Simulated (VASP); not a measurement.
# CF4 in VASP: further runs, part 2 of 2

VASP 6.6.1.

### 3 Single point, PBE+D3(BJ)

INCAR

```
PREC = Accurate
ENCUT = 520
EDIFF = 1E-6
ISMEAR = -1
SIGMA = 0.05
LREAL = Auto
LASPH = T
NELM = 60
ALGO = Normal
ISIF = 2
LWAVE = F
LCHARG = F
GGA = PE
IVDW = 12
NBANDS = 117
```

KPOINTS

```
Automatic mesh
0
Gamma
  1 1 1
```

POSCAR

```
CF4
1.0
    8.1733020000      0.0000000000      0.0000000000
    0.0000000000      8.1733020000      0.0000000000
    0.0000000000      0.0000000000      8.1733020000
C F
6 24
Direct
    0.8211613862      0.9916432795      0.0741193706
    0.2969791157      0.7407410126      0.1358080247
    0.1073739842      0.7911000964      0.6160790339
    0.6449045930      0.4752424418      0.7989549389
    0.1225453311      0.3705112083      0.3914941599
    0.6380040772      0.9906155431      0.5475755086
    0.6495783467      1.0210316467      0.0586788546
    0.8483719310      0.8354885210      0.0816683392
    0.9036005277      1.0737398422     -0.0400817197
    0.8637512721      1.0642455155      0.2232145588
    0.2669912356      0.8639837363      0.2486020950
    0.3769100909      0.8221157128      0.0036337823
    0.3927176556      0.6413075156      0.2117136991
    0.1676800882      0.6734609831      0.0860117490
    0.0000734097      0.8578050829      0.7247009838
    0.0432016338      0.7433225886      0.4802098344
    0.2236427823      0.9069406710      0.5795087469
    0.1783122660      0.6609079170      0.6868582612
    0.6526003811      0.6122617273      0.8878663727
    0.5497778009      0.3516326694      0.8651460572
    0.5869965407      0.5060622989      0.6541909255
    0.7938040219      0.4018694036      0.7745951391
   -0.0173858742      0.4231215242      0.3249726977
    0.1320885977      0.3940512659      0.5516864543
    0.1419010334      0.2141606905      0.3350665374
    0.2523582268      0.4513842753      0.3437166521
    0.6284975154      0.8435880627      0.4894472271
    0.5394759670      1.0993353727      0.4868044763
    0.6058995495      0.9737680071      0.7099456254
    0.7780576320      1.0696778364      0.5398552507
```

Potentials or basis: VASP PAW PBE potentials, release 64 (C, F).

The run is started by

```bash
$ cat potpaw_PBE.64/C/POTCAR potpaw_PBE.64/F/POTCAR > POTCAR
$ mpirun -np 1 vasp_gam > vasp.out
```

OUTCAR:

```text
PREC = Accurate
   ENCUT = 520
   EDIFF = 1E-6
   ISMEAR = -1
   LREAL = Auto
   LASPH = T
   NELM = 60
   ISIF = 2
   GGA = PE
   IVDW = 12
 IVDW          = 12

 ion  position               nearest neighbor table
   1  0.821  0.992  0.074-   8 1.30   9 1.33  10 1.40   7 1.43
   2  0.297  0.741  0.136-  14 1.26  13 1.29  11 1.39  12 1.43
   3  0.107  0.791  0.616-  16 1.29  18 1.34  15 1.36  17 1.37
   4  0.645  0.475  0.799-  21 1.30  19 1.34  22 1.37  20 1.38
   5  0.123  0.371  0.391-  26 1.31  24 1.33  23 1.34  25 1.37
   6  0.638  0.991  0.548-  27 1.29  28 1.30  30 1.32  29 1.36
   7  0.650  0.021  0.059-   1 1.43
   8  0.848  0.835  0.082-   1 1.30
   9  0.904  0.074  0.960-   1 1.33
  10  0.864  0.064  0.223-   1 1.40
  11  0.267  0.864  0.249-   2 1.39
  12  0.377  0.822  0.004-   2 1.43
[... 16 lines left out ...]
  29  0.606  0.974  0.710-   6 1.36
  30  0.778  0.070  0.540-   6 1.32

  LATTYP: Found a simple cubic cell.
 ALAT       =     8.1733020000

  Lattice vectors:

 A1 = (   8.1733020000,   0.0000000000,   0.0000000000)
 A2 = (   0.0000000000,   8.1733020000,   0.0000000000)
 A3 = (   0.0000000000,   0.0000000000,   8.1733020000)

Analysis of symmetry for initial positions (statically):
=====================================================================
 Subroutine PRICEL returns:
 Original cell was already a primitive cell.

 Routine SETGRP: Setting up the symmetry group for a
 simple cubic supercell.

 Subroutine GETGRP returns: Found  1 space group operations
 (whereof  1 operations were pure point group operations)
 out of a pool of 48 trial point group operations.

The static configuration has the point symmetry C_1 .

Analysis of symmetry for dynamics (positions and initial velocities):
=====================================================================
 Subroutine PRICEL returns:
 Original cell was already a primitive cell.

 Routine SETGRP: Setting up the symmetry group for a
 simple cubic supercell.
[... 160 lines left out ...]
  Thomas-Fermi vector in A             =   2.292148
   LORBIT       =      0    0 simple, 1 ext, 2 COOP (PROOUT), +10 PAW based schemes
   GGA     = PE    functional components
   LHFCALC =     F    Hartree Fock is set to
   AEXX    =    0.0000 exact exchange contribution
   IVDW    =    12    specifies the selected vdW correction
   LEPSILON=     F    determine dielectric tensor
   LRPA    =     F    only Hartree local field effects (RPA)
 non-spin polarized calculation
  energy-cutoff  :      520.00
  volume of cell :      546.00
 maximum number of plane-waves:      7386
 NGX is ok and might be reduce to    64
   NGX = 31   NGY = 31   NGZ = 31

 number of electron     191.9999989 magnetization

 Free energy of the ion-electron system (eV)
  ---------------------------------------------------
  ext. energy  EPLUGINS =         0.00000000
  ---------------------------------------------------
  free energy    TOTEN  =      -151.49635864 eV

  energy without entropy =     -151.49635864  energy(sigma->0) =     -151.49635864

 E-fermi :  -4.6208     XC(G=0):  -6.6012

 val. band max:       -5.9070431092   @ k =   0.0000   0.0000   0.0000
 cond. band min:       2.3747209538   @ k =   0.0000   0.0000   0.0000
 fundamental gap:      8.2817640630
 Fermi energy:        -4.6208252155

 k-point     1 :       0.0000    0.0000    0.0000
  band No.  band energies     occupation
      1     -31.4233      2.00000
      2     -31.2178      2.00000
      3     -31.0633      2.00000
      4     -30.9618      2.00000
      5     -30.8421      2.00000
      6     -30.7079      2.00000
[... 100 lines left out ...]
    107       5.5328      0.00000
    108       5.6347      0.00000
 [bands above 108 left out]

------------------------ aborting loop because EDIFF is reached ----------------------------------------

 Edisp (eV)   -0.88856

 E8    (eV) :    -0.2026

  FORCE on cell =-STRESS in cart. coord.  units (eV):
  Direction    XX          YY          ZZ          XY          YZ          ZX
  --------------------------------------------------------------------------------------
  -------------------------------------------------------------------------------------
  Total       9.06903     2.41627     7.11595    -0.59532    -2.62760     2.83136
  in kB      26.61206     7.09028    20.88099    -1.74691    -7.71042     8.30832
  external pressure =       18.19 kB  Pullay stress =        0.00 kB

 VOLUME and BASIS-vectors are now :
 -----------------------------------------------------------------------------
  energy-cutoff  :      520.00
  volume of cell :      546.00
      direct lattice vectors                 reciprocal lattice vectors
     8.173302000  0.000000000  0.000000000     0.122349572  0.000000000  0.000000000
     0.000000000  8.173302000  0.000000000     0.000000000  0.122349572  0.000000000
     0.000000000  0.000000000  8.173302000     0.000000000  0.000000000  0.122349572

 POSITION                                       TOTAL-FORCE (eV/Angst)
 -----------------------------------------------------------------------------------
      6.71160      8.10500      0.60580        -2.107727      3.060178      1.917776
      2.42730      6.05430      1.11000         2.584619      4.728119      0.256603
      0.87760      6.46590      5.03540         1.782951      1.183706      1.631347
      5.27100      3.88430      6.53010         0.495033     -2.474839      0.212300
      1.00160      3.02830      3.19980         0.586290     -1.124453     -0.653491
      5.21460      8.09660      4.47550         0.044412      1.572621      3.117813
[... 22 lines left out ...]
      4.95220      7.95890      5.80260        -0.426644     -0.099684      0.786897
      6.35930      0.56950      4.41240         2.895536     -0.640021     -0.450958
 -----------------------------------------------------------------------------------
    total drift:                               -0.010550     -0.000430      0.008313

  FREE ENERGIE OF THE ION-ELECTRON SYSTEM (eV)
  ---------------------------------------------------
  free  energy   TOTEN  =      -152.3849189435 eV

  energy  without entropy=     -152.3849189435  energy(sigma->0) =     -152.38491894
```

OSZICAR:

```text
N       E                     dE             d eps       ncg     rms          rms(c)
DAV:   1     0.196761510556E+04    0.19676E+04   -0.12249E+05   258   0.160E+03
DAV:   2    -0.421672151797E+01   -0.19718E+04   -0.19227E+04   295   0.403E+02
DAV:   3    -0.159264965290E+03   -0.15505E+03   -0.15444E+03   268   0.123E+02
DAV:   4    -0.161973700234E+03   -0.27087E+01   -0.27024E+01   284   0.179E+01
DAV:   5    -0.162038316558E+03   -0.64616E-01   -0.64507E-01   276   0.256E+00    0.241E+01
DAV:   6    -0.151496718343E+03    0.10542E+02   -0.43079E+01   276   0.222E+01    0.110E+01
DAV:   7    -0.151524099812E+03   -0.27381E-01   -0.33936E+00   276   0.614E+00    0.569E+00
DAV:   8    -0.151494165553E+03    0.29934E-01   -0.23421E-01   276   0.218E+00    0.121E+00
DAV:   9    -0.151496057526E+03   -0.18920E-02   -0.46807E-02   276   0.105E+00    0.303E-01
DAV:  10    -0.151496419435E+03   -0.36191E-03   -0.95314E-03   276   0.442E-01    0.164E-01
DAV:  11    -0.151496236230E+03    0.18321E-03   -0.14403E-03   260   0.196E-01    0.600E-02
DAV:  12    -0.151496281500E+03   -0.45270E-04   -0.33104E-04   268   0.115E-01    0.301E-02
DAV:  13    -0.151496347637E+03   -0.66137E-04   -0.28116E-04   268   0.112E-01    0.231E-02
DAV:  14    -0.151496354723E+03   -0.70862E-05   -0.69781E-05   268   0.452E-02    0.128E-02
DAV:  15    -0.151496356998E+03   -0.22747E-05   -0.25445E-05   276   0.233E-02    0.801E-03
DAV:  16    -0.151496358242E+03   -0.12442E-05   -0.35699E-06   228   0.119E-02    0.276E-03
DAV:  17    -0.151496358639E+03   -0.39734E-06   -0.13114E-06   180   0.630E-03
   1 F= -.15238492E+03 E0= -.15238492E+03  d E =-.279069E-10
```

Run time: 2 min. Hardware: 1 thread of Intel Xeon Platinum 8259CL at 2.50GHz (Skylake/Cascade Lake), shared host; peak memory 0.5 GiB.

Results:

* Free energy: -152.3849 eV
* Pressure: 1.8 GPa
* Largest force: 5.395 eV/Å
* Dispersion energy per atom: -0.030 eV

Forces on the atoms (eV/Å):
```
C   -2.108  3.060  1.918
C    2.585  4.728  0.257
C    1.783  1.184  1.631
C    0.495 -2.475  0.212
C    0.586 -1.124 -0.653
C    0.044  1.573  3.118
F    2.206 -0.507 -0.180
F    0.357 -0.965 -0.442
F   -0.236 -0.683 -0.281
F   -0.248 -0.833 -1.016
F   -0.533 -0.193 -0.724
F   -0.772 -1.294  1.147
F    2.134 -1.162 -0.200
F   -2.852 -1.372 -1.206
F    0.102 -0.360 -0.745
F   -1.691 -0.353 -1.595
F   -0.454 -0.418  0.520
F    0.299  0.242  0.510
F    0.081 -0.697  0.222
F    0.208  1.343  0.481
F   -0.964  0.935 -1.639
F    0.178  0.865  0.683
F   -0.196  0.553  0.347
F   -1.612 -1.435  1.227
F   -0.157  0.083  1.123
F    0.877  0.802 -1.638
F    0.347 -1.247 -1.834
F   -2.929  0.490 -1.579
F   -0.427 -0.100  0.787
F    2.896 -0.640 -0.451
```

Stress tensor (GPa, compression positive):
```
 2.66 -0.17  0.83
-0.17  0.71 -0.77
 0.83 -0.77  2.09
```

Caveat: the k points lie up to 0.77 Å⁻¹ apart.

### 4 Single point, PBE+D3(BJ)

INCAR

```
SYSTEM = CF4
  PREC = Accurate
  ENCUT = 520
  EDIFF = 1E-6
  ISMEAR = -1
  SIGMA = 0.05
  LREAL = Auto
  LASPH = .TRUE.
  NELM = 80
  ALGO = Normal
  ISIF = 2
  LWAVE = .FALSE.
  LCHARG = .FALSE.
  GGA = PE
  IVDW = 12
  NBANDS = 117
```

KPOINTS

```
regular mesh
0
G
  1 1 1
  0 0 0
```

POSCAR

```
CF4
1.0
    8.1733020000      0.0000000000      0.0000000000
    0.0000000000      8.1733020000      0.0000000000
    0.0000000000      0.0000000000      8.1733020000
C F
6 24
Direct
    0.8429763148      1.0055299559      0.0996537262
    0.2870688003      0.7608063424      0.1313300304
    0.1344744144      0.7767729615      0.6296353665
    0.6644315847      0.4604626135      0.8286369450
    0.0855468206      0.3810577414      0.4202707792
    0.6468988910      0.9884621907      0.5916947642
    0.6975026739      1.0540170913      0.0777653878
    0.8536084926      0.8403702690      0.1063462478
    0.9309334220      1.0523164322     -0.0368883959
    0.9266511870      1.0427486957      0.2375294587
    0.2484919804      0.8522993522      0.2465588571
    0.3119179984      0.8620016733      0.0039274213
    0.4114126702      0.6621191778      0.1494377670
    0.1491196581      0.6640890059      0.0817050441
    0.0243108599      0.8182372314      0.7489017291
    0.0376347283      0.7122090925      0.5100631299
    0.2014485700      0.9121405278      0.5877551080
    0.2363181980      0.6684691206      0.6854757110
    0.7127351956      0.5913644204      0.8976665734
    0.5308870271      0.3927665954      0.9182580064
    0.5898839906      0.5037376571      0.6801902095
    0.7571847951      0.3426522108      0.7945870592
   -0.0154649859      0.4485702351      0.3151113222
    0.0506404878      0.4254584010      0.5682403513
    0.0960077090      0.2142341002      0.4019305784
    0.2521869374      0.4198425557      0.3862208933
    0.6553899513      0.8536451975      0.5020981728
    0.5213804653      1.0845677793      0.5243046201
    0.6190765984      0.9755665458      0.7520828179
    0.7823276321      1.0719535385      0.5733667984
```

The run is started by

```bash
$ cat potpaw_PBE.64/C/POTCAR potpaw_PBE.64/F/POTCAR > POTCAR
$ mpirun -np 1 vasp_gam > vasp.out
```

Run time: 1.9 min. Hardware: 1 thread of Intel Xeon Platinum 8259CL at 2.50GHz (Skylake/Cascade Lake), shared host; peak memory 0.5 GiB.

It converged, with:

- Free energy: -151.9989 eV
- Pressure: 2.4 GPa
- Largest force: 7.053 eV/Å
- Dispersion energy per atom: -0.030 eV

Forces in eV/Å, atoms in the order of the input:
```
C    4.359 -2.554 -0.898
C   -2.011 -2.029 -5.111
C   -3.627 -0.277  1.140
C   -6.815 -0.339 -1.781
C    3.545 -1.716 -1.352
C   -1.560  2.144 -0.961
F   -2.671  1.261  0.850
F   -1.006 -0.891 -0.642
F   -0.019  0.397  0.799
F   -1.038  1.670 -0.232
F   -0.752  1.688  4.528
F    0.820  0.237 -1.192
F    0.888 -0.427  0.794
F    1.259  0.519  0.888
F   -0.058 -0.350  0.618
F    0.720  0.517 -0.593
F    1.731  1.724 -1.378
F    1.277 -0.904  0.231
F    1.758  1.324  1.285
F    1.146  0.646  0.049
F    0.434  0.369  0.315
F    3.479 -1.956  0.138
F   -0.258 -0.010 -0.534
F   -0.473 -0.480  1.406
F   -1.124  0.718  0.575
F   -1.524  0.922  0.185
F   -0.190 -0.945  0.628
F    0.453 -0.766  0.546
F   -0.353 -1.120 -0.080
F    1.611  0.628 -0.222
```

Stress tensor (GPa, compression positive):
```
 1.40  0.06 -0.89
 0.06  3.52  0.84
-0.89  0.84  2.33
```

Levels at points of the mesh, in eV from the Fermi level:
```
           k point  band 94  band 95  band 96  band 97  band 98  band 99
(0.00, 0.00, 0.00)    -1.41    -1.34    -1.30     6.84     8.81     8.89
```

Caveat: the k points lie up to 0.77 Å⁻¹ apart.

### 5 Overview

```tsv
cell	pressure (GPa)	largest force (eV/Å)
as given, atomic positions A	0.8	0.45
as given, atomic positions B	1.8	5.39
as given, atomic positions C	2.4	7.05
```

Alike in all rows: task single point; level PBE+D3(BJ); potentials or basis VASP PAW PBE potentials, release 64 (C, F); no spin polarisation; k mesh 1 × 1 × 1; cutoff (eV) 520; smearing fermi-dirac 0.05 eV.

Caveats: all runs use coarse meshes.

Total energies depend on the potentials used, so only differences within one code and one set of settings carry meaning.
